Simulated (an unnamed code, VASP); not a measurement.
Li in VASP and in the unnamed code

File INCAR:

```
SYSTEM = Li
ALGO = Normal
EDIFF = 1E-8
ENCUT = 520
ISIF = 2
ISMEAR = -1
LASPH = .TRUE.
LCHARG = .FALSE.
LEFG = .TRUE.
LREAL = .FALSE.
LWAVE = .FALSE.
NBANDS = 12
NELM = 60
PREC = Accurate
SIGMA = 0.08
```

File KPOINTS:

```
k-points
0
G
  12 12 12
  0 0 0
```

Contents of POSCAR:

```
Li
1.0
    1.5400926188      0.8891728880      7.5373702775
   -1.5400926188      0.8891728880      7.5373702775
    0.0000000000     -1.7783457762      7.5373702775
Li
3
Direct
    0.0000000000      0.0000000000      0.0000000000
    0.2220000000      0.2220000000      0.2220000000
    0.7780000000      0.7780000000      0.7780000000
```

Input for the unnamed code:

```yaml
crystal:
  lattice:
    - [1.5400926188, 0.889172888, 7.5373702775]
    - [-1.5400926188, 0.889172888, 7.5373702775]
    - [0.0, -1.7783457762, 7.5373702775]
  atoms:
    - { symbol: Li, position: [0.0, 0.0, 0.0] }
    - { symbol: Li, position: [0.222, 0.222, 0.222] }
    - { symbol: Li, position: [0.778, 0.778, 0.778] }
kpoints:
  mp_grid: { grid: [12, 12, 12] }
scf:
  occupations: { method: fermi_dirac, width: 0.08 }
hamiltonian:
  xc: lda
  pseudopotentials: { kind: all_electron, datasets: crystal }
output:
  forces: true
  stress: true
  eigenvalues: true
  efg: { contact_densities: true }
```

Change from the starting cell: volume scaled by 0.98, crystal datasets.

Alike in both runs: task electric field gradients; functional LDA; k mesh 12 × 12 × 12; occupations fermi-dirac, width 0.08 eV; no spin polarisation.

|  | VASP | unnamed code |
| --- | --- | --- |
| version | VASP 6.6.1 | unnamed code |
| potentials or method | VASP PAW LDA potentials, release 64 (Li_sv), cutoff 520 eV | all-electron PAW with datasets made for the crystal, scalar-relativistic |

|  | VASP | unnamed code | unnamed code less VASP |
| --- | --- | --- | --- |
| rms of the force components (eV/Å) | 0.004 | 0.004 | -0.0002 |

LDA's correlation is that of Perdew and Zunger in VASP and of Perdew and Wang (1992) in the unnamed code. Atom by atom the forces differ by 0.000 eV/Å (rms over components). The unnamed code ran all-electron here, and VASP with PAW potentials. The unnamed code's warnings: printed levels off.

Noted on VASP's run: the cutoff is under 1.25 times that of the potentials, so the pressure is a little rough.

Time and hardware:

|  | VASP | unnamed code |
| --- | --- | --- |
| wall time | not given | 3.9 s |
| run on | 1 core | 1 thread |
| processor | Intel Xeon 8259CL | Arm Neoverse V2 |
| launch command | `mpirun -np 1 vasp_std > vasp.out` | `dft run input.yaml --threads 1 --pin off --max-ram 4096MiB --backend cpu --events-out ev --progress --plain --runs-dir out` |

Each run was timed once on a host shared with other jobs, which can slow it. A run may also have computed things that aren't shown. The unnamed code was a development build. These times show the scale of the cost.
